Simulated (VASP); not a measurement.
# InP (F-43m) in VASP: further runs, part 2 of 2

VASP 6.6.1. The steps go on from the part before.

**6. Vibrations by perturbation theory, PBE**

This run uses another cell than the first one, of 28.03 Å³/atom, 1.059 times its volume.

File INCAR:

```
PREC     = Accurate       # precision mode
ENCUT    = 520            # plane-wave cutoff, eV
EDIFF    = 1E-8           # SCF threshold, eV
ISMEAR   = 0              # smearing method
SIGMA    = 0.01           # smearing width, eV
LREAL    = False          # projectors in reciprocal space
LASPH    = True           # aspherical terms in the spheres
NELM     = 100            # most SCF steps
ALGO     = Normal         # electronic algorithm
ISIF     = 2              # what is computed and relaxed
LWAVE    = False          # write WAVECAR
LCHARG   = False          # write CHGCAR
GGA      = PE             # functional
IBRION   = 8              # ionic algorithm
NSW      = 1              # ionic steps
```

File KPOINTS:

```
Automatic mesh
0
Gamma
  10 10 10
```

File POSCAR:

```
InP
1.0
    0.0000000000      3.0377985671      3.0377985671
    3.0377985671      0.0000000000      3.0377985671
    3.0377985671      3.0377985671      0.0000000000
In P
1 1
Direct
    0.0000000000      0.0000000000      0.0000000000
    0.7500000000      0.7500000000      0.7500000000
```

Potentials or basis: VASP PAW PBE potentials, release 64 (In_d, P).

Started as:

```bash
> cat potpaw_PBE.64/In_d/POTCAR potpaw_PBE.64/P/POTCAR > POTCAR
> mpirun -np 1 vasp_std > vasp.out
```

OUTCAR:

```text
PREC = Accurate
   ENCUT = 520
   EDIFF = 1E-8
   ISMEAR = 0
   LREAL = False
   LASPH = True
   NELM = 100
   ISIF = 2
   GGA = PE
   IBRION = 8
   NSW = 1

 ion  position               nearest neighbor table
   1  0.000  0.000  0.000-   2 2.63   2 2.63   2 2.63   2 2.63
   2  0.750  0.750  0.750-   1 2.63   1 2.63   1 2.63   1 2.63

  LATTYP: Found a face centered cubic cell.
 ALAT       =     6.0755971342

  Lattice vectors:

 A1 = (   0.0000000000,   3.0377985671,   3.0377985671)
 A2 = (   3.0377985671,   0.0000000000,   3.0377985671)
 A3 = (   3.0377985671,   3.0377985671,   0.0000000000)

Analysis of symmetry for initial positions (statically):
=====================================================================
 Subroutine PRICEL returns:
 Original cell was already a primitive cell.

 Routine SETGRP: Setting up the symmetry group for a
 face centered cubic supercell.
[... 612 lines left out ...]

 INTERNAL STRAIN TENSOR  FOR ION    2  DIRECTION 1   (eV/Angst):
 -----------------------------------------------------------------------------
    -0.00562  0.00000  0.00000
     0.00000  0.00438  4.55777
     0.00000  4.55777  0.00438

 INTERNAL STRAIN TENSOR FOR ION    2 for displacements in x,y,z  (eV/Angst):
          X           Y           Z          XY          YZ          ZX
  --------------------------------------------------------------------------------
  x     0.00000     0.00000     0.00000     0.00000     4.55777     0.00000
  y     0.00000    -0.00000     0.00000     0.00000     0.00000     4.55777
  z     0.00000     0.00000     0.00000     4.55777     0.00000     0.00000

 SECOND DERIVATIVES (NOT SYMMETRIZED)
 ------------------------------------
               1X          1Y          1Z          2X          2Y          2Z
  1X    -6.139570    0.000000    0.000000    6.139570    0.000000    0.000000
  1Y     0.000000   -6.139570    0.000000    0.000000    6.139570    0.000000
  1Z     0.000000    0.000000   -6.139570    0.000000    0.000000    6.139570
  2X     6.153713    0.000000    0.000000   -6.153713    0.000000    0.000000
  2Y     0.000000    6.153713    0.000000    0.000000   -6.153713    0.000000
  2Z     0.000000    0.000000    6.153713    0.000000    0.000000   -6.153713

 Eigenvectors and eigenvalues of the dynamical matrix
 ----------------------------------------------------

   1 f  =    7.850110 THz    49.323696 2PiTHz  261.851486 cm-1    32.465432 meV
             X         Y         Z           dx          dy          dz
      0.000000  0.000000  0.000000     0.000000    0.460506    0.000000
      4.556698  4.556698  4.556698     0.000000   -0.887657    0.000000
[... 21 lines left out ...]
   6 f/i=    0.003692 THz     0.023196 2PiTHz    0.123142 cm-1     0.015268 meV
             X         Y         Z           dx          dy          dz
      0.000000  0.000000  0.000000     0.000000    0.000000    0.887657
      4.556698  4.556698  4.556698     0.000000    0.000000    0.460506

--------------------------------------------------------------------------------------------------------

 ELASTIC MODULI CONTR FROM IONIC RELAXATION (kBar)
 Direction    XX          YY          ZZ          XY          YZ          ZX
 --------------------------------------------------------------------------------
 XX          -0.0000      0.0000      0.0000     -0.0000      0.0000     -0.0000
 YY           0.0000     -0.0000     -0.0000     -0.0000     -0.0000      0.0000
 ZZ           0.0000     -0.0000     -0.0000     -0.0000     -0.0000     -0.0000
 XY          -0.0000     -0.0000     -0.0000    -94.6182      0.0000     -0.0000
 YZ           0.0000     -0.0000     -0.0000      0.0000    -94.6182     -0.0000
 ZX          -0.0000      0.0000     -0.0000     -0.0000     -0.0000    -94.6182
 --------------------------------------------------------------------------------
```

OSZICAR:

```text
N       E                     dE             d eps       ncg     rms          rms(c)
DAV:   1     0.111691763022E+03    0.11169E+03   -0.86038E+03  1227   0.150E+03
DAV:   2    -0.105797236967E+00   -0.11180E+03   -0.10858E+03  1282   0.321E+02
DAV:   3    -0.849993559424E+01   -0.83941E+01   -0.83030E+01  1577   0.920E+01
DAV:   4    -0.874399433100E+01   -0.24406E+00   -0.24384E+00  1461   0.175E+01
[... 50 lines left out ...]
RMM:  11    -0.490494842576E-01   -0.23703E-06   -0.34136E-08  8884   0.144E-04    0.364E-05
RMM:  12    -0.490494997486E-01   -0.15491E-07    0.11085E-07  9356   0.540E-05    0.311E-05
RMM:  13    -0.490494862680E-01    0.13481E-07   -0.88162E-09  8676   0.242E-05    0.386E-06
RMM:  14    -0.490494654943E-01    0.20774E-07   -0.25505E-08  7365   0.128E-05    0.995E-06
RMM:  15    -0.490494619504E-01    0.35439E-08   -0.11049E-08  6688   0.668E-06    0.407E-06
 Linear response finished
```

stdout:

```text
POSCAR found type information on POSCAR InP
 POSCAR found :  2 types and       2 ions
 scaLAPACK will be used
 LDA part: xc-table for (Slater+PW92), standard interpolation
 POSCAR, INCAR and KPOINTS ok, starting setup
 FFT: planning ... GRIDC
 FFT: planning ... GRID_SOFT
 FFT: planning ... GRID
 WAVECAR not read
 entering main loop
 Linear response reoptimize wavefunctions to high precision
 Linear response DOF=           2
 Linear response progress:
 first order change of Fermi-energy   0.25743E+00
 force on displaced ion       1 direction 1 :  -6.140   0.000   0.000
 Linear response progress:
 first order change of Fermi-energy  -0.25731E+00
 force on displaced ion       2 direction 1 :  -6.154   0.000   0.000
 Linear response finished
```

It took 5.4 min on 1 thread of AMD EPYC 7R43 (Zen 3), shared host; peak memory 0.39 GiB.

What came out:

* Highest phonon frequency at Γ, LO-TO splitting left out: 262 cm⁻¹

Phonon frequencies in cm⁻¹ (negative: imaginary):
| q point | frequencies |
| --- | --- |
| (0.000, 0.000, 0.000) | 0 0 0 262 262 262 |

Caveat: the cell wasn't relaxed at this level first, which shifts response properties; spin-orbit coupling is left out, which moves the levels of the heavy elements.

**7. Elastic constants, PBE**

This run uses another cell than the first one, of 22.32 Å³/atom, 0.843 times its volume.

File INCAR:

```
SYSTEM = InP
PREC = Accurate ; ENCUT = 600
EDIFF = 1E-8 ; ISMEAR = 0
SIGMA = 0.01 ; LREAL = .FALSE.
LASPH = .TRUE. ; NELM = 80
ALGO = Normal ; ISIF = 3
LWAVE = .FALSE. ; LCHARG = .FALSE.
GGA = PE ; NBANDS = 16
IBRION = 6 ; NFREE = 2
POTIM = 0.015 ; NSW = 1
```

File KPOINTS:

```
Automatic mesh
0
G
  10 10 10
  0 0 0
```

File POSCAR:

```
InP
1.0
    0.0000000000      2.8154282559      2.8154282559
    2.8154282559      0.0000000000      2.8154282559
    2.8154282559      2.8154282559      0.0000000000
In P
1 1
Direct
    0.0000000000      0.0000000000      0.0000000000
    0.7500000000      0.7500000000      0.7500000000
```

Potentials or basis: VASP PAW PBE potentials, release 64 (In_d, P).

Started as:

```bash
> cat potpaw_PBE.64/In_d/POTCAR potpaw_PBE.64/P/POTCAR > POTCAR
> mpirun -np 1 vasp_std > vasp.out
```

OUTCAR:

```text
SYSTEM = InP
   PREC = Accurate
   ENCUT = 600
   EDIFF = 1E-8
   ISMEAR = 0
   LREAL = .FALSE.
   LASPH = .TRUE.
   NELM = 80
   ISIF = 3
   GGA = PE
   IBRION = 6
   NFREE = 2
   POTIM = 0.015
   NSW = 1

 ion  position               nearest neighbor table
   1  0.000  0.000  0.000-   2 2.44   2 2.44   2 2.44   2 2.44
   2  0.750  0.750  0.750-   1 2.44   1 2.44   1 2.44   1 2.44

  LATTYP: Found a face centered cubic cell.
 ALAT       =     5.6308565118

  Lattice vectors:

 A1 = (   0.0000000000,   2.8154282559,   2.8154282559)
 A2 = (   2.8154282559,   0.0000000000,   2.8154282559)
 A3 = (   2.8154282559,   2.8154282559,   0.0000000000)

Analysis of symmetry for initial positions (statically):
=====================================================================
 Subroutine PRICEL returns:
 Original cell was already a primitive cell.

 Routine SETGRP: Setting up the symmetry group for a
 face centered cubic supercell.

 Subroutine GETGRP returns: Found 24 space group operations
 (whereof 24 operations were pure point group operations)
 out of a pool of 48 trial point group operations.

The static configuration has the point symmetry T_d .

Analysis of symmetry for dynamics (positions and initial velocities):
[... 822 lines left out ...]
  -------------------------------------------------------------------------------------
  Total        4.1571677      4.1615645      4.1615645      0.0000000     -0.2160567      0.0000000
  in kB      149.2260811    149.3839115    149.3839115      0.0000000     -7.7555899      0.0000000
  external PRESSURE =     149.3313014 kB  Pullay stress =       0.0000000 kB
[... 17 lines left out ...]
  FREE ENERGIE OF THE ION-ELECTRON SYSTEM (eV)
  ---------------------------------------------------
  free  energy   TOTEN  =        -8.0773297138 eV

  energy  without entropy=       -8.0773297138  energy(sigma->0) =       -8.07732971

 INTERNAL STRAIN TENSORS FROM STRAINED CELLS
 ============================================

 INTERNAL STRAIN TENSOR FOR ION    1 for displacements in x,y,z  (eV/Angst):
          X           Y           Z          XY          YZ          ZX
  --------------------------------------------------------------------------------
  x    -0.00000     0.00000    -0.00000     0.00000   -14.42454    -0.00000
  y    -0.00000    -0.00000    -0.00000    -0.00000    -0.00000   -14.42635
  z    -0.00000    -0.00000     0.00000   -14.42635    -0.00000    -0.00000

 INTERNAL STRAIN TENSORS FROM DISPLACED ATOMS
 ============================================

 INTERNAL STRAIN TENSOR FOR ION    1 for displacements in x,y,z  (eV/Angst):
          X           Y           Z          XY          YZ          ZX
  --------------------------------------------------------------------------------
  x     0.00000     0.00000     0.00000     0.00000   -14.41967     0.00000
  y     0.00000     0.00000     0.00000     0.00000     0.00000   -14.41967
  z     0.00000     0.00000     0.00000   -14.41967     0.00000     0.00000

 INTERNAL STRAIN TENSOR FOR ION    2 for displacements in x,y,z  (eV/Angst):
          X           Y           Z          XY          YZ          ZX
  --------------------------------------------------------------------------------
  x     0.00000     0.00000     0.00000     0.00000    14.41306     0.00000
  y     0.00000     0.00000     0.00000     0.00000     0.00000    14.41306
  z     0.00000     0.00000     0.00000    14.41306     0.00000     0.00000

 Eigenvectors and eigenvalues of the dynamical matrix
 ----------------------------------------------------

   1 f  =   10.538579 THz    66.215847 2PiTHz  351.529172 cm-1    43.584043 meV
             X         Y         Z           dx          dy          dz
      0.000000  0.000000  0.000000     0.000000    0.461144    0.000000
      4.223142  4.223142  4.223142     0.000000   -0.887325    0.000000
[... 21 lines left out ...]
   6 f/i=    0.002619 THz     0.016457 2PiTHz    0.087369 cm-1     0.010832 meV
             X         Y         Z           dx          dy          dz
      0.000000  0.000000  0.000000     0.000000    0.000000    0.887325
      4.223142  4.223142  4.223142     0.000000    0.000000    0.461144

--------------------------------------------------------------------------------------------------------

 ELASTIC MODULI CONTR FROM IONIC RELAXATION (kBar)
 Direction    XX          YY          ZZ          XY          YZ          ZX
 --------------------------------------------------------------------------------
 XX           0.0000      0.0000      0.0000      0.0000      0.0000      0.0000
 YY           0.0000      0.0000      0.0000      0.0000      0.0000      0.0000
 ZZ           0.0000      0.0000      0.0000      0.0000      0.0000      0.0000
 XY           0.0000      0.0000      0.0000   -672.7740      0.0000      0.0000
 YZ           0.0000      0.0000      0.0000      0.0000   -672.7740      0.0000
 ZX           0.0000      0.0000      0.0000      0.0000      0.0000   -672.7740
 --------------------------------------------------------------------------------

 TOTAL ELASTIC MODULI (kBar)
 Direction    XX          YY          ZZ          XY          YZ          ZX
 --------------------------------------------------------------------------------
 XX        1279.9951    962.5546    962.5546     -0.0000      0.0000      0.0000
 YY         962.5546   1279.9951    962.5546      0.0000      0.0000      0.0000
 ZZ         962.5546    962.5546   1279.9951     -0.0000     -0.0000      0.0000
 XY          -0.0000      0.0000     -0.0000    395.9451      0.0000      0.0000
 YZ           0.0000      0.0000     -0.0000      0.0000    395.9451      0.0000
 ZX           0.0000      0.0000      0.0000      0.0000      0.0000    395.9451
 --------------------------------------------------------------------------------
```

stdout:

```text
POSCAR found type information on POSCAR InP
 POSCAR found :  2 types and       2 ions
 scaLAPACK will be used
 LDA part: xc-table for (Slater+PW92), standard interpolation
 POSCAR, INCAR and KPOINTS ok, starting setup
 FFT: planning ... GRIDC
 FFT: planning ... GRID_SOFT
 FFT: planning ... GRID
 WAVECAR not read
 entering main loop
 Found     2 degrees of freedom:
 Adding 6 more for cell shape distortion
 Finite differences POTIM= 0.01500 DOF=   8
 bond charge predicted
 Finite differences progress:
 bond charge predicted
 Finite differences progress:
 bond charge predicted
 Finite differences progress:
 bond charge predicted
 Finite differences progress:
 bond charge predicted
 Finite differences progress:
 bond charge predicted
 Finite differences progress:
 bond charge predicted
 Finite differences progress:
 bond charge predicted
 Finite differences progress:
 bond charge predicted
 Finite differences progress:
 bond charge predicted
 Finite differences progress:
 bond charge predicted
 Finite differences progress:
 bond charge predicted
 Finite differences progress:
 bond charge predicted
 Finite differences progress:
 bond charge predicted
 Finite differences progress:
 bond charge predicted
 Finite differences progress:
 bond charge predicted
 Finite differences progress:
```

Wall time 27 min (1 thread of Intel Xeon Platinum 8488C (Sapphire Rapids), shared host); peak memory 0.5 GiB.

Results:

```
Elastic constants C11, C12, C44                         : 143, 111, 40 GPa
Voigt bulk modulus                                      : 122 GPa
Highest phonon frequency at Γ, LO-TO splitting left out : 352 cm⁻¹
```

Phonon frequencies in cm⁻¹ (negative: imaginary):
```
              q point        frequencies
(0.000, 0.000, 0.000)  0 0 0 352 352 352
```

Elastic tensor in Voigt notation (GPa, in the Cartesian axes of the cell as first typed):
```
143 111 111   0   0   0
111 143 111   0   0   0
111 111 143   0   0   0
  0   0   0  40   0   0
  0   0   0   0  40   0
  0   0   0   0   0  40
```

Clamped-ion elastic tensor (GPa):
```
143 111 111   0   0   0
111 143 111   0   0   0
111 111 143   0   0   0
  0   0   0 107   0   0
  0   0   0   0 107   0
  0   0   0   0   0 107
```

Pressure term: the cell is under a pressure of 14.9 GPa, the mean of the first three numbers on OUTCAR's first "in kB" line. That line isn't among those quoted here. VASP's IBRION = 6 tables leave the pressure out of the nine constants of the upper-left block (C11, C12, …, C33). This is a convention, and it matters only for a stressed cell: the moduli and the test of stability need the slopes of stress against strain, which include it. So 14.9 GPa was added to those nine, and the others, such as C44, are unchanged. That makes C11 143 GPa in place of 128, and the Voigt bulk modulus 122 GPa in place of 107. The table in the OUTCAR excerpt is as VASP printed it.

Caveat: the cell is under stress, which shifts elastic constants; spin-orbit coupling is left out, which moves the levels of the heavy elements.
